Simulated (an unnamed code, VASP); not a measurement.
## La: VASP beside the unnamed code

```xyz
4
Lattice="3.5999 0.0000 0.0000 -1.8000 3.1176 0.0000 0.0000 0.0000 11.5869" Properties=species:S:1:pos:R:3 pbc="T T T"
La    0.0000    0.0000    0.0000
La    0.0000    0.0000    5.7935
La    0.0000    2.0784    2.8967
La    1.8000    1.0392    8.6902
```

Alike in both runs: functional LDA; k mesh 15 × 15 × 4; occupations fermi-dirac, width 0.15 eV; no spin polarisation.

The unnamed code relaxed the structure, and its values are those at the end. VASP's run is a single point on that final structure, the one shown.

|  | VASP | unnamed code |
| --- | --- | --- |
| version | VASP 6.6.1 | unnamed code |
| potentials or method | VASP PAW LDA potentials, release 64 (La) | scalar-relativistic, plane waves, PAW |
| plane-wave cutoff (eV) | 500 | 420 |
| valence electrons in the cell | 44 | 44 |

|  | VASP | unnamed code | unnamed code less VASP |
| --- | --- | --- | --- |
| gap on the k mesh at the Fermi level (eV) | none | none | - |
| pressure (GPa) | -0.1 | 0.0 | +0.10 |

The unnamed code warns that its potentials were made for another functional, while VASP's fit it. LDA's correlation is that of Perdew and Zunger in VASP and of Perdew and Wang (1992) in the unnamed code. A gap of «none» marks a metal or a gap that the smearing closes.

Neither program's run includes spin-orbit coupling.

Time and hardware:

|  | VASP | unnamed code |
| --- | --- | --- |
| wall time | not given | 22 s |
| run on | 4 cores (one MPI rank each) | 4 threads |
| processor | Intel Xeon Platinum 8259CL (Skylake/Cascade Lake) | Intel Xeon Platinum 8488C (Sapphire Rapids) |
| launch command | `mpirun -np 4 vasp_std > vasp.out` | `dft run input.yaml --threads 4 --pin off --max-ram 10240MiB --backend cpu --events-out ev --progress --plain --runs-dir out` |

Each time is that of a single run on a shared host, so it is rough. The unnamed code's time covers its whole relaxation, of 4 steps. The unnamed code was a development build. These times show the scale of the cost.
